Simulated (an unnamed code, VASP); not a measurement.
One calculation of ZnO, two programs

```xyz
2
Lattice="2.7881 0.0000 0.0000 0.0000 2.7881 0.0000 0.0000 0.0000 3.1413" Properties=species:S:1:pos:R:3 pbc="T T T"
Zn    0.0000    0.0000    0.0000
O     1.3941    1.3941    1.5707
```

Change from the starting cell: species swapped into the NbRu type (P4/mmm, No. 123).

Alike in both runs: task relaxation of cell and atoms; functional PBE; k mesh 6 × 6 × 6; occupations gaussian, width 0.1 eV; no spin polarisation.

```csv
,VASP,unnamed code
version,VASP 6.6.1,unnamed code
potentials or method,"VASP PAW PBE potentials, release 64 (Zn, O), cutoff 600 eV","scalar-relativistic, plane waves, PAW"
valence electrons in the cell,18,18
```

|  | VASP | unnamed code | unnamed code less VASP |
| --- | --- | --- | --- |
| gap on the k mesh at the Fermi level, each at its own relaxed structure (eV) | none | none | - |
| relaxed volume (Å³/atom) | 9.73 | 9.72 | -0.015 |
| relaxed cell length with the largest relative difference (Å) | 2.690 | 2.689 | -0.0015 |

A gap of «none» marks a metal or a gap that the smearing closes.

The k mesh is coarse, so the values compare programs but aren't converged. Noted on VASP's run: the volume moved by over 15 %.

Run times:

- unnamed code: 6.7 s of wall time on 1 thread of an Intel Xeon Platinum 8488C (Sapphire Rapids), started by `dft run input.yaml --threads 1 --pin off --max-ram 2048MiB --backend cpu --events-out ev --progress --plain --runs-dir out`.

Each time is that of a single run on a shared host, so it is rough. The unnamed code's time covers its whole relaxation, of 8 steps. The unnamed code was a development build.
